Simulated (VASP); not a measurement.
# Fe (P4/nmm) in VASP: a series of runs, part 2 of 2

VASP 6.6.1. Earlier steps stand in the parts before.

## (3) Single point, PBE, non-collinear spin, typed start

INCAR reads:

```
SYSTEM = Fe
ALGO = Normal ; EDIFF = 1E-6
ENCUT = 600 ; GGA = PE
GGA_COMPAT = .FALSE. ; ISIF = 2
ISMEAR = -1 ; LASPH = .TRUE.
LCHARG = .FALSE. ; LMAXMIX = 4
LNONCOLLINEAR = .TRUE. ; LORBIT = 11
LREAL = .FALSE. ; LWAVE = .FALSE.
MAGMOM = 0 0 2 0.174 0 1.992 ; NBANDS = 28
NELM = 200 ; PREC = Accurate
SIGMA = 0.27211386245988
```

KPOINTS reads:

```
k-points
0
G
  2 2 2
  0 0 0
```

POSCAR reads:

```
Fe
1.0
    2.8660000000      0.0000000000      0.0000000000
    0.0000000000      2.8660000000      0.0000000000
    0.0000000000      0.0000000000      2.8660000000
Fe
2
Direct
   -0.0034891835      0.0000000000      0.0000000000
    0.5200000000      0.5000000000      0.5000000000
```

Potentials or basis: VASP PAW PBE potentials, release 64 (Fe).

Command:

```sh
$ cat potpaw_PBE.64/Fe/POTCAR > POTCAR
$ mpirun -np 1 vasp_ncl > vasp.out
```

OUTCAR:

```text
SYSTEM = Fe
   EDIFF = 1E-6
   ENCUT = 600
   GGA = PE
   ISIF = 2
   ISMEAR = -1
   LASPH = .TRUE.
   LNONCOLLINEAR = .TRUE.
   LORBIT = 11
   LREAL = .FALSE.
   NELM = 200
   PREC = Accurate

 ion  position               nearest neighbor table
   1  0.997  0.000  0.000-   2 2.44   2 2.44   2 2.44   2 2.44   2 2.52   2 2.52   2 2.52   2 2.52

   2  0.520  0.500  0.500-   1 2.44   1 2.44   1 2.44   1 2.44   1 2.52   1 2.52   1 2.52   1 2.52

  LATTYP: Found a simple cubic cell.
 ALAT       =     2.8660000000

  Lattice vectors:

 A1 = (   2.8660000000,   0.0000000000,   0.0000000000)
 A2 = (   0.0000000000,   2.8660000000,   0.0000000000)
 A3 = (   0.0000000000,   0.0000000000,   2.8660000000)

Analysis of symmetry for initial positions (statically):
=====================================================================
 Subroutine PRICEL returns:
 Original cell was already a primitive cell.

 Routine SETGRP: Setting up the symmetry group for a
 simple cubic supercell.

 Subroutine GETGRP returns: Found 16 space group operations
 (whereof  8 operations were pure point group operations)
 out of a pool of 48 trial point group operations.

The static configuration has the point symmetry C_4v.
 The point group associated with its full space group is D_4h.

Analysis of symmetry for dynamics (positions and initial velocities):
=====================================================================
 Subroutine PRICEL returns:
 Original cell was already a primitive cell.

 Routine SETGRP: Setting up the symmetry group for a
 simple cubic supercell.

 Subroutine GETGRP returns: Found 16 space group operations
 (whereof  8 operations were pure point group operations)
 out of a pool of 48 trial point group operations.

The dynamic configuration has the point symmetry C_4v.
 The point group associated with its full space group is D_4h.

Analysis of structural, dynamic, and magnetic symmetry:
=====================================================================
 Subroutine PRICEL returns:
 Original cell was already a primitive cell.

 Routine SETGRP: Setting up the symmetry group for a
 simple cubic supercell.

 Subroutine GETGRP returns: Found  1 space group operations
 (whereof  1 operations were pure point group operations)
 out of a pool of 48 trial point group operations.

The overall configuration has the point symmetry C_1 .

 Subroutine INISYM returns: Found  1 space group operations
 (whereof  1 operations are pure point group operations),
 and found     1 'primitive' translations

----------------------------------------------------------------------------------------

                                     Primitive cell

  volume of cell :      23.5412

  direct lattice vectors                    reciprocal lattice vectors
     2.866000000  0.000000000  0.000000000     0.348918353  0.000000000  0.000000000
     0.000000000  2.866000000  0.000000000     0.000000000  0.348918353  0.000000000
     0.000000000  0.000000000  2.866000000     0.000000000  0.000000000  0.348918353

  length of vectors
     2.866000000  2.866000000  2.866000000     0.348918353  0.348918353  0.348918353

  position of ions in fractional coordinates (direct lattice)
     0.996510816  0.000000000  0.000000000
     0.520000000  0.500000000  0.500000000

  ion indices of the primitive-cell ions
   primitive index   ion index
                 1           1
[... 58 lines left out ...]
   EDIFFG = 0.1E-04   stopping-criterion for IOM
   NSW    =      0    number of steps for IOM
   IBRION =     -1    ionic relax: 0-MD 1-quasi-New 2-CG
   NFREE  =      0    steps in history (QN), initial steepest desc. (CG)
   ISIF   =      2    stress and relaxation
   ISYM   =      2    0-nonsym 1-usesym 2-fastsym
   POTIM  = 0.5000    time-step for ionic-motion
   TEBEG  =    0.0;   TEEND  =   0.0 temperature during run
   PSTRESS=    0.0 pullay stress
   NELECT =      16.0000    total number of electrons
   NUPDOWN=      -1.0000    fix difference up-down
   EMIN   =  10.00;   EMAX   =-10.00  energy-range for DOS
   EFERMI =   0.00;   METHOD = LEGACY
   ISMEAR =    -1;   SIGMA  =   0.27  broadening in eV -4-tet -1-fermi 0-gaus
   EFERMI_NEDOS =   21; number of points for ismear=-14 and -15
   IALGO  =     38    algorithm
   IMIX   =      4    mixing-type and parameters
     AMIX     =   0.40;   BMIX     =  1.00
     AMIX_MAG =   1.60;   BMIX_MAG =  1.00
  volume/ion in A,a.u.               =      11.77        79.43
  Fermi-wavevector in a.u.,A,eV,Ry     =   1.439368  2.720012 28.188298  2.071781
  Thomas-Fermi vector in A             =   2.558232
   LORBIT       =     11    0 simple, 1 ext, 2 COOP (PROOUT), +10 PAW based schemes
   GGA     = PE    functional components
   LHFCALC =     F    Hartree Fock is set to
   AEXX    =    0.0000 exact exchange contribution
   IVDW    =     0    specifies the selected vdW correction
   LEPSILON=     F    determine dielectric tensor
   LRPA    =     F    only Hartree local field effects (RPA)
  energy-cutoff  :      600.00
  volume of cell :       23.54
 maximum number of plane-waves:      1680
 NGX is ok and might be reduce to    24

 number of electron      15.9999993 magnetization       0.1907417     -0.0055467      4.4366014

 number of electron      15.9999993 magnetization       0.2020158      0.0030461      4.6645441

 Free energy of the ion-electron system (eV)
  ---------------------------------------------------
  ext. energy  EPLUGINS =         0.00000000
  ---------------------------------------------------
  free energy    TOTEN  =       -14.97541069 eV

  energy without entropy =      -13.96493209  energy(sigma->0) =      -14.47017139

 E-fermi :   5.8819     XC(G=0): -12.8992

 val. band max:        5.8350303931   @ k =   0.0000   0.0000   0.0000
 cond. band min:       5.9213524575   @ k =   0.5000   0.0000   0.0000
 fundamental gap:      0.0863220644
 Fermi energy:         5.8819355884

 k-point     1 :       0.0000    0.0000    0.0000
  band No.  band energies     occupation
      1      -2.9820      1.00000
      2      -2.3473      1.00000
      3       0.8819      1.00000
      4       0.8998      1.00000
      5       2.8374      0.99999
      6       2.8508      0.99999
[... 237 lines left out ...]
     27      14.6801      0.00000
     28      14.6801      0.00000

------------------------ aborting loop because EDIFF is reached ----------------------------------------

  FORCE on cell =-STRESS in cart. coord.  units (eV):
  Direction    XX          YY          ZZ          XY          YZ          ZX
  --------------------------------------------------------------------------------------
  -------------------------------------------------------------------------------------
  Total        1.2395781      1.3942426      1.3938770      0.0000018     -0.0000058      0.0000044
  in kB       84.3637564     94.8899858     94.8651042      0.0001204     -0.0003963      0.0002974
  external PRESSURE =      91.3729488 kB  Pullay stress =       0.0000000 kB

 VOLUME and BASIS-vectors are now :
 -----------------------------------------------------------------------------
  energy-cutoff  :      600.00
  volume of cell :       23.54
      direct lattice vectors                 reciprocal lattice vectors
     2.866000000  0.000000000  0.000000000     0.348918353  0.000000000  0.000000000
     0.000000000  2.866000000  0.000000000     0.000000000  0.348918353  0.000000000
     0.000000000  0.000000000  2.866000000     0.000000000  0.000000000  0.348918353

 POSITION                                       TOTAL-FORCE (eV/Angst)
 -----------------------------------------------------------------------------------
      2.85600      0.00000      0.00000         0.142349      0.000004      0.000001
      1.49032      1.43300      1.43300        -0.142349     -0.000004     -0.000001
 -----------------------------------------------------------------------------------
    total drift:                               -0.000285      0.000004     -0.000007

  FREE ENERGIE OF THE ION-ELECTRON SYSTEM (eV)
  ---------------------------------------------------
  free  energy   TOTEN  =       -14.9754106879 eV

  energy  without entropy=      -13.9649320874  energy(sigma->0) =      -14.47017139

 total charge

# of ion       s       p       d       tot
------------------------------------------
    1        0.470   0.504   6.246   7.221
    2        0.470   0.504   6.246   7.221
--------------------------------------------------
tot          0.939   1.009  12.493  14.441

 magnetization (x)

# of ion       s       p       d       tot
------------------------------------------
    1       -0.001   0.004  -0.016  -0.014
    2        0.002   0.006   0.201   0.209
--------------------------------------------------
tot          0.001   0.010   0.184   0.195

 magnetization (y)

# of ion       s       p       d       tot
------------------------------------------
    1        0.000   0.000   0.002   0.002
    2       -0.000   0.000   0.001   0.001
--------------------------------------------------
tot          0.000   0.000   0.003   0.003

 magnetization (z)

# of ion       s       p       d       tot
------------------------------------------
    1        0.008   0.115   2.130   2.253
    2        0.008   0.114   2.120   2.243
--------------------------------------------------
tot          0.016   0.229   4.250   4.495
```

OSZICAR:

```text
N       E                     dE             d eps       ncg     rms          rms(c)
DAV:   1     0.116861131343E+03    0.11686E+03   -0.73094E+03   464   0.163E+03
DAV:   2    -0.115433705070E+02   -0.12840E+03   -0.12002E+03   448   0.315E+02
DAV:   3    -0.177405664563E+02   -0.61972E+01   -0.55288E+01   464   0.966E+01
DAV:   4    -0.178136635291E+02   -0.73097E-01   -0.72931E-01   500   0.118E+01
DAV:   5    -0.178144049412E+02   -0.74141E-03   -0.74135E-03   496   0.964E-01    0.171E+01
DAV:   6    -0.161675419602E+02    0.16469E+01   -0.23642E+01   484   0.816E+01    0.129E+01
DAV:   7    -0.149542939973E+02    0.12132E+01   -0.46331E+00   476   0.368E+01    0.467E+00
DAV:   8    -0.149640356066E+02   -0.97416E-02   -0.51060E-02   476   0.234E+00    0.256E+00
DAV:   9    -0.149699893840E+02   -0.59538E-02   -0.15569E-02   540   0.947E-01    0.119E+00
DAV:  10    -0.149742595086E+02   -0.42701E-02   -0.46767E-03   500   0.112E+00    0.511E-01
DAV:  11    -0.149744419202E+02   -0.18241E-03   -0.32953E-03   516   0.931E-01    0.458E-01
DAV:  12    -0.149748064380E+02   -0.36452E-03   -0.59080E-04   620   0.481E-01    0.347E-01
DAV:  13    -0.149753270450E+02   -0.52061E-03   -0.11711E-03   560   0.483E-01    0.151E-01
DAV:  14    -0.149753832282E+02   -0.56183E-04   -0.33059E-04   556   0.244E-01    0.478E-02
DAV:  15    -0.149754022133E+02   -0.18985E-04   -0.21425E-05   572   0.621E-02    0.252E-02
DAV:  16    -0.149754108980E+02   -0.86847E-05   -0.22479E-05   716   0.863E-02    0.212E-02
DAV:  17    -0.149754106879E+02    0.21010E-06   -0.26518E-06   400   0.302E-02
   1 F= -.14975411E+02 E0= -.14470171E+02  d E =-.101048E+01  mag=     0.2022     0.0032     4.6683
```

It took 19 s on 1 thread of Intel Xeon (Emerald Rapids), shared host; peak memory 0.19 GiB.

What came out:

| Item | Value |
| --- | --- |
| Free energy | -14.9754 eV |
| Pressure | 9.1 GPa |
| Largest force | 0.142 eV/Å |
| Band gap on the k mesh | zero (bands 16 and 17 overlap by 0.44 eV) |
| Net moment | 4.67 μB per cell |
| Valence electrons inside the program's atomic spheres | Fe 7.22 |

Forces on the atoms (eV/Å):
```
Fe   0.142  0.000  0.000
Fe  -0.142  0.000  0.000
```

Stress tensor (GPa, compression positive):
```
8.44 0.00 0.00
0.00 9.49 0.00
0.00 0.00 9.49
```

Moments on the atoms (μB; x, y, z):
```
Fe  -0.01  0.00  2.25
Fe   0.21  0.00  2.24
```

Caveat: the k points lie up to 1.10 Å⁻¹ apart, too coarse for converged energies, forces and pressures; so wide a smearing shifts energies and pressures.

## (4) Single point, PBE, non-collinear spin, typed start

INCAR reads:

```
PREC = Accurate
ENCUT = 600
EDIFF = 1E-6
ISMEAR = -1
SIGMA = 0.27211386245988
LREAL = F
LASPH = T
NELM = 200
ALGO = Normal
ISIF = 2
LWAVE = F
LCHARG = F
LNONCOLLINEAR = T
MAGMOM = 0 0 2 0.894 0 1.789
LORBIT = 11
LMAXMIX = 4
GGA = PE
NBANDS = 28
GGA_COMPAT = F
```

KPOINTS reads:

```
regular mesh
0
Gamma
  2 2 2
```

POSCAR is that of step 3.

Command:

```sh
$ cat potpaw_PBE.64/Fe/POTCAR > POTCAR
$ mpirun -np 1 vasp_ncl > vasp.out
```

Wall time 2 min (1 thread of AMD EPYC, shared host); peak memory 0.16 GiB.

It converged, with:

| Quantity | Value |
| --- | --- |
| Free energy | -14.9718 eV |
| Pressure | 9.3 GPa |
| Largest force | 0.217 eV/Å |
| Band gap on the k mesh | zero (bands 16 and 17 overlap by 0.58 eV) |
| Net moment | 4.25 μB per cell |
| Valence electrons inside the program's atomic spheres | Fe 7.22 |

Forces in eV/Å, atoms in the order of the input:
```
Fe   0.217  0.000  0.000
Fe  -0.217  0.000  0.000
```

Stress tensor (GPa, compression positive):
```
8.68 0.00 0.00
0.00 9.63 0.00
0.00 0.00 9.63
```

Levels at points of the mesh, in eV from the Fermi level:
```tsv
k point	band 12	band 13	band 14	band 15	band 16	band 17	band 18	band 19
(0.00, 0.00, 0.00)	-0.95	-0.93	-0.93	0.15	0.15	0.17	1.23	1.28
(0.50, 0.00, 0.00)	-1.17	-1.15	-0.70	-0.34	-0.29	-0.29	-0.27	-0.27
(0.00, 0.50, 0.00)	-1.32	-0.99	-0.99	-0.32	-0.32	-0.21	-0.21	-0.17
(0.00, 0.00, 0.50)	-1.32	-0.99	-0.99	-0.32	-0.32	-0.21	-0.21	-0.17
(0.50, 0.50, 0.00)	-1.17	-0.08	-0.08	0.30	0.30	0.39	0.39	1.16
(0.00, 0.50, 0.50)	-1.17	-0.11	-0.11	0.27	0.27	0.42	0.42	1.10
(0.50, 0.00, 0.50)	-1.17	-0.08	-0.08	0.30	0.30	0.39	0.39	1.16
(0.50, 0.50, 0.50)	-1.99	-1.13	-1.13	-1.13	-1.13	1.63	1.63	1.64
```

Moments on the atoms (μB; x, y, z):
```
Fe  -0.47  0.00  2.22
Fe   1.42  0.00  1.77
```

Caveat: the k points lie up to 1.10 Å⁻¹ apart, too coarse for converged energies and pressures of a metal; so wide a smearing shifts energies and pressures.

The gap in the log of VASP goes by the Fermi energy; the results here count the filled bands.